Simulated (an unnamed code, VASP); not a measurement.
## One calculation of TiO, two programs

```xyz
2
Lattice="3.0543 -0.0506 0.0119 -1.5710 2.6498 -0.0139 0.0127 -0.0099 3.2779" Properties=species:S:1:pos:R:3 pbc="T T T"
Ti    1.5514    0.7598   -0.1028
O    -0.1086   -0.0856    1.4812
```

Change from the starting cell: kmesh displaced: [4, 4, 2] Gamma-centred.

Alike in both runs: task single point; functional PBEsol; k mesh 4 × 4 × 2; occupations gaussian, width 0.1 eV; no spin polarisation.

```csv
,VASP,unnamed code
version,VASP 6.6.1,unnamed code
potentials or method,"VASP PAW PBE potentials, release 64 (Ti_sv, O), cutoff 520 eV","scalar-relativistic, plane waves, PAW"
valence electrons in the cell,18,18
```

```csv
,VASP,unnamed code,unnamed code less VASP
gap on the k mesh at the Fermi level (eV),0.41,0.41,+0.001
least direct gap on the mesh (eV),0.41,0.41,+0.001
rms of the force components (eV/Å),0.223,0.220,-0.0023
```

VASP's potentials were made for PBE, not for PBEsol. Atom by atom the forces differ by 0.005 eV/Å (rms over components).

The k mesh is coarse, so the values compare programs but aren't converged.

Cost of the runs:

|  | VASP | unnamed code |
| --- | --- | --- |
| wall time | not given | 1.7 s |
| run on | 1 core | 1 thread |
| processor | Intel Xeon 6975P-C (Granite Rapids) | Intel Xeon Platinum 8259CL (Skylake/Cascade Lake) |
| launch command | `mpirun -np 1 vasp_std > vasp.out` | `dft run input.yaml --threads 1 --pin off --max-ram 2560MiB --backend cpu --events-out ev --progress --plain --runs-dir out` |

Each run was timed once on a shared host, so it is rough. A time includes anything else that the run computed. The unnamed code was a development build. These times show the scale of the cost.
